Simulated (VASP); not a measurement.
A run of VASP 6.6.1:

INCAR

```
PREC = Accurate
ENCUT = 520
EDIFF = 1E-6
ISMEAR = 1
SIGMA = 0.15
LREAL = Auto
LASPH = True
NELM = 60
ALGO = Normal
ISIF = 2
LWAVE = False
LCHARG = False
GGA = PE
NBANDS = 102
```

The input KPOINTS:

```
regular mesh
0
Gamma
  2 2 2
```

The input POSCAR:

```
Pt8Se15
1.0
    7.5301619300     -0.0000000400      0.0000000000
   -3.7650800000      6.5213120800      0.0000000000
    0.0000000000      0.0000000000     10.1632320000
Se Pt
15 8
Direct
    0.1639681953      0.3275678238      0.1150244332
    0.3362643704      0.1795744475      0.3833081839
    0.3323553327      0.1509156442      0.8703423281
    0.1657320358      0.8210168354      0.1167765333
    0.3365155356      0.6726652489      0.3861901411
    0.1681916981      0.8446916723      0.6307966796
    0.2698103504      0.5392381115      0.8037346781
    0.6831560039      0.3659487536      0.1334889334
    0.8436749632      0.1795723038      0.3833064128
    0.6719198818      0.3434719884      0.6357969591
    0.8189299571      0.1509190207      0.8703435088
    0.6556517341      0.8210151516      0.1167751558
    0.8242066547      0.6480551737      0.3671297674
    0.6768675532      0.8446947423      0.6307983523
    0.8301479378      0.6599257911      0.8647295467
   -0.0053971776     -0.0111624776     -0.0054460038
    0.0028759569      0.0053861860      0.4988497753
   -0.0030904979      0.4884929537     -0.0146165118
    0.0051685519      0.5108074816      0.5074764602
    0.4996310743     -0.0011054493      0.0028302020
    0.5059775977      0.0115889286      0.5072655037
    0.4919513037      0.4884908099     -0.0146182828
    0.5060030537      0.5108082514      0.5074803960
```

Potentials or basis: VASP PAW PBE potentials, release 64 (Se, Pt).

Launch:

```console
$ cat potpaw_PBE.64/Se/POTCAR potpaw_PBE.64/Pt/POTCAR > POTCAR
$ mpirun -np 1 vasp_std > vasp.out
```

Hardware: 1 thread of AMD EPYC 7R13 Processor (Zen 3) (shared host).

Q: How long does it take, and how much memory?

A: Wall time 10 min on 1 thread of AMD EPYC 7R13 Processor (Zen 3), with other jobs on the host, peak memory 0.64 GiB. Counts: scf iterations 18, k points 8.
